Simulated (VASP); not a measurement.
# Te2Mo in VASP: single point with LDA

Aim: the single point of Te2Mo with LDA.

Everything below comes from runs of VASP 6.6.1. Logs are shortened: lines on timing, memory, paths and dates and some standing lists are left out, and cuts for length are marked.

## Step 1: The cell of the first run

The cell holds a slab with vacuum, 9 atoms: a = 3.562 Å, b = 3.562 Å, c = 31.563 Å, α = 90.00°, β = 90.00°, γ = 120.00°.

## Step 2: Single point, LDA

INCAR reads:

```
ALGO = Normal ; EDIFF = 1E-6
ENCUT = 500 ; GGA_COMPAT = False
ISIF = 2 ; ISMEAR = 0
LASPH = True ; LCHARG = False
LREAL = False ; LWAVE = False
NBANDS = 49 ; NELM = 120
PREC = Accurate ; SIGMA = 0.1
```

KPOINTS reads:

```
k-points
0
Gamma
  6 6 1
```

POSCAR reads:

```
Te2Mo
1.0
    3.5624185400      0.0000000000      0.0000000000
   -1.7812092700      3.0851449600      0.0000000000
    0.0000000000      0.0000000000     31.5632657400
Te Mo
6 3
Direct
    0.0000000000      0.0000000000      0.9432379200
    0.3333333300      0.6666666700      0.7110137800
    0.3333333300      0.6666666700      0.1755957500
    0.3333333300      0.6666666700      0.8244042500
    0.3333333300      0.6666666700      0.2889862200
    0.0000000000      0.0000000000      0.0567620800
    0.0000000000      0.0000000000      0.7676939900
    0.0000000000      0.0000000000      0.2323060100
    0.3333333300      0.6666666700      0.0000000000
```

Potentials or basis: VASP PAW LDA potentials, release 64 (Te, Mo_sv).

The run is started by

```sh
$ cat potpaw_LDA.64/Te/POTCAR potpaw_LDA.64/Mo_sv/POTCAR > POTCAR
$ mpirun -np 1 vasp_std > vasp.out
```

OUTCAR:

```text
EDIFF = 1E-6
   ENCUT = 500
   ISIF = 2
   ISMEAR = 0
   LASPH = True
   LREAL = False
   NELM = 120
   PREC = Accurate

 ion  position               nearest neighbor table
   1  0.000  0.000  0.943-   9 2.73   9 2.73   9 2.73   6 3.58
   2  0.333  0.667  0.711-   7 2.73   7 2.73   7 2.73   4 3.58
   3  0.333  0.667  0.176-   8 2.73   8 2.73   8 2.73   5 3.58
   4  0.333  0.667  0.824-   7 2.73   7 2.73   7 2.73   2 3.58
   5  0.333  0.667  0.289-   8 2.73   8 2.73   8 2.73   3 3.58
   6  0.000  0.000  0.057-   9 2.73   9 2.73   9 2.73   1 3.58
   7  0.000  0.000  0.768-   2 2.73   2 2.73   2 2.73   4 2.73   4 2.73   4 2.73
   8  0.000  0.000  0.232-   5 2.73   5 2.73   5 2.73   3 2.73   3 2.73   3 2.73
   9  0.333  0.667  0.000-   1 2.73   6 2.73   1 2.73   6 2.73   1 2.73   6 2.73

  LATTYP: Found a hexagonal cell.
 ALAT       =     3.5624185400
 C/A-ratio  =     8.8600666613

  Lattice vectors:

 A1 = (   3.5624185400,   0.0000000000,   0.0000000000)
 A2 = (  -1.7812092700,   3.0851449600,   0.0000000000)
 A3 = (   0.0000000000,   0.0000000000,  31.5632657400)

Analysis of symmetry for initial positions (statically):
=====================================================================
 Subroutine PRICEL returns:
 Original cell was already a primitive cell.

 Routine SETGRP: Setting up the symmetry group for a
 hexagonal supercell.

 Subroutine GETGRP returns: Found 12 space group operations
 (whereof 12 operations were pure point group operations)
 out of a pool of 24 trial point group operations.

The static configuration has the point symmetry D_3h.

Analysis of symmetry for dynamics (positions and initial velocities):
=====================================================================
 Subroutine PRICEL returns:
 Original cell was already a primitive cell.

 Routine SETGRP: Setting up the symmetry group for a
 hexagonal supercell.

 Subroutine GETGRP returns: Found 12 space group operations
 (whereof 12 operations were pure point group operations)
 out of a pool of 24 trial point group operations.

The dynamic configuration has the point symmetry D_3h.

 Subroutine INISYM returns: Found 12 space group operations
 (whereof 12 operations are pure point group operations),
[... 94 lines left out ...]
   EDIFFG = 0.1E-04   stopping-criterion for IOM
   NSW    =      0    number of steps for IOM
   IBRION =     -1    ionic relax: 0-MD 1-quasi-New 2-CG
   NFREE  =      0    steps in history (QN), initial steepest desc. (CG)
   ISIF   =      2    stress and relaxation
   ISYM   =      2    0-nonsym 1-usesym 2-fastsym
   POTIM  = 0.5000    time-step for ionic-motion
   TEBEG  =    0.0;   TEEND  =   0.0 temperature during run
   PSTRESS=    0.0 pullay stress
   NELECT =      78.0000    total number of electrons
   NUPDOWN=      -1.0000    fix difference up-down
   EMIN   =  10.00;   EMAX   =-10.00  energy-range for DOS
   EFERMI =   0.00;   METHOD = LEGACY
   ISMEAR =     0;   SIGMA  =   0.10  broadening in eV -4-tet -1-fermi 0-gaus
   EFERMI_NEDOS =   21; number of points for ismear=-14 and -15
   IALGO  =     38    algorithm
   IMIX   =      4    mixing-type and parameters
     AMIX     =   0.40;   BMIX     =  1.00
     AMIX_MAG =   1.60;   BMIX_MAG =  1.00
  volume/ion in A,a.u.               =      38.54       260.11
  Fermi-wavevector in a.u.,A,eV,Ry     =   0.995495  1.881212 13.483501  0.991009
  Thomas-Fermi vector in A             =   2.127518
   LORBIT       =      0    0 simple, 1 ext, 2 COOP (PROOUT), +10 PAW based schemes
   GGA     = CA    functional components
   LHFCALC =     F    Hartree Fock is set to
   AEXX    =    0.0000 exact exchange contribution
   IVDW    =     0    specifies the selected vdW correction
   LEPSILON=     F    determine dielectric tensor
   LRPA    =     F    only Hartree local field effects (RPA)
 non-spin polarized calculation
 Gauss-broadening in eV      SIGMA  =   0.10
  energy-cutoff  :      500.00
  volume of cell :      346.90
 maximum number of plane-waves:      8923
 NGX is ok and might be reduce to    28

 number of electron      77.9999999 magnetization

 Free energy of the ion-electron system (eV)
  ---------------------------------------------------
  ext. energy  EPLUGINS =         0.00000000
  ---------------------------------------------------
  free energy    TOTEN  =       -61.48575379 eV

  energy without entropy =      -61.48575379  energy(sigma->0) =      -61.48575379

 E-fermi :   3.7217     XC(G=0):  -7.4353

 val. band max:        3.2821332583   @ k =   0.0000   0.0000   0.0000
 cond. band min:       4.2548775531   @ k =   0.3333   0.3333   0.0000
 fundamental gap:      0.9727442948
 Fermi energy:         3.7217182868

 k-point     1 :       0.0000    0.0000    0.0000
  band No.  band energies     occupation
      1     -57.0865      2.00000
      2     -57.0865      2.00000
      3     -57.0861      2.00000
      4     -31.4237      2.00000
      5     -31.4237      2.00000
      6     -31.4230      2.00000
[... 353 lines left out ...]
     48       5.7320      0.00000
     49       7.0713      0.00000

------------------------ aborting loop because EDIFF is reached ----------------------------------------

  FORCE on cell =-STRESS in cart. coord.  units (eV):
  Direction    XX          YY          ZZ          XY          YZ          ZX
  --------------------------------------------------------------------------------------
  -------------------------------------------------------------------------------------
  Total       -7.1690665     -7.1690665     -4.8693988     -0.0000000      0.0000000      0.0000000
  in kB      -33.1108814    -33.1108815    -22.4896906     -0.0000000      0.0000000      0.0000000
  external PRESSURE =     -29.5704845 kB  Pullay stress =       0.0000000 kB

 VOLUME and BASIS-vectors are now :
 -----------------------------------------------------------------------------
  energy-cutoff  :      500.00
  volume of cell :      346.90
      direct lattice vectors                 reciprocal lattice vectors
     3.562418540  0.000000000  0.000000000     0.280708173  0.162066939  0.000000000
    -1.781209270  3.085144960  0.000000000     0.000000000  0.324133878  0.000000000
     0.000000000  0.000000000 31.563265740     0.000000000  0.000000000  0.031682400

 POSITION                                       TOTAL-FORCE (eV/Angst)
 -----------------------------------------------------------------------------------
      0.00000      0.00000     29.77167        -0.000000      0.000000      0.269520
     -0.00000      2.05676     22.44192         0.000000      0.000000      0.366677
     -0.00000      2.05676      5.54238        -0.000000      0.000000      0.242719
     -0.00000      2.05676     26.02089        -0.000000      0.000000     -0.242719
     -0.00000      2.05676      9.12135         0.000000      0.000000     -0.366677
      0.00000      0.00000      1.79160        -0.000000      0.000000     -0.269520
      0.00000      0.00000     24.23093        -0.000000      0.000000     -0.009050
      0.00000      0.00000      7.33234        -0.000000      0.000000      0.009050
     -0.00000      2.05676      0.00000         0.000000     -0.000000      0.000000
 -----------------------------------------------------------------------------------
    total drift:                                0.000054     -0.000031     -0.000000

  FREE ENERGIE OF THE ION-ELECTRON SYSTEM (eV)
  ---------------------------------------------------
  free  energy   TOTEN  =       -61.4857537942 eV

  energy  without entropy=      -61.4857537942  energy(sigma->0) =      -61.48575379
```

Run time: 3.9 min. Hardware: 1 thread of Intel Xeon Platinum 8259CL at 2.50GHz (Skylake/Cascade Lake), shared host; peak memory 0.37 GiB.

Results:

| Property | Result |
| --- | --- |
| Free energy | -61.4858 eV |
| Largest force | 0.367 eV/Å |
| Band gap on the k mesh | 0.97 eV (least direct gap 0.99 eV) |

Forces in eV/Å, atoms in the order of the input:
```
Te   0.000  0.000  0.270
Te   0.000  0.000  0.367
Te   0.000  0.000  0.243
Te   0.000  0.000 -0.243
Te   0.000  0.000 -0.367
Te   0.000  0.000 -0.270
Mo   0.000  0.000 -0.009
Mo   0.000  0.000  0.009
Mo   0.000  0.000  0.000
```

Caveat: there is no dipole correction, which matters where the two faces differ; spin-orbit coupling is left out, which moves the levels of the heavy elements.
